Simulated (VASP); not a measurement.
# BAs: single point with PBE

BAs:

```
CELL_PARAMETERS angstrom
0.00000 2.38850 2.38850
2.38850 0.00000 2.38850
2.38850 2.38850 0.00000
ATOMIC_POSITIONS crystal
B 0.00000 0.00000 0.00000
As 0.25000 0.25000 0.25000
```

| Property | Result |
| --- | --- |
| Program | VASP 6.6.1 |
| Task | single point |
| Functional | PBE |
| Potentials or basis | VASP PAW PBE potentials, release 64 (B, As) |
| Cutoff | 500 eV |
| k mesh | 6 × 6 × 6 |
| Occupations | gaussian, width 0.1 eV |
| Spin | no spin polarisation |
| Dipole correction | no |
| Further INCAR settings | ALGO = Normal; EDIFF = 1e-06; NBANDS = 11 |

The pressure is 3.5 GPa and the band gap on the k mesh is 1.27 eV (least direct gap 3.27 eV).

Levels at points of the mesh, in eV from the valence-band top:
```tsv
k point	band 2	band 3	band 4	band 5	band 6	band 7
(0.00, 0.00, 0.00)	0.00	0.00	0.00	3.27	3.27	3.27
(0.50, 0.00, 0.00)	-8.79	-1.82	-1.82	2.69	4.78	4.78
(0.50, 0.50, 0.00)	-8.53	-4.08	-4.08	1.42	1.44	11.37
```

Run time: 7.5 s on 1 thread of Intel Xeon 8481C, with other jobs on the host, peak memory 0.15 GiB.

Caveat: the cell stands under pressure. A k mesh can miss the band edges.
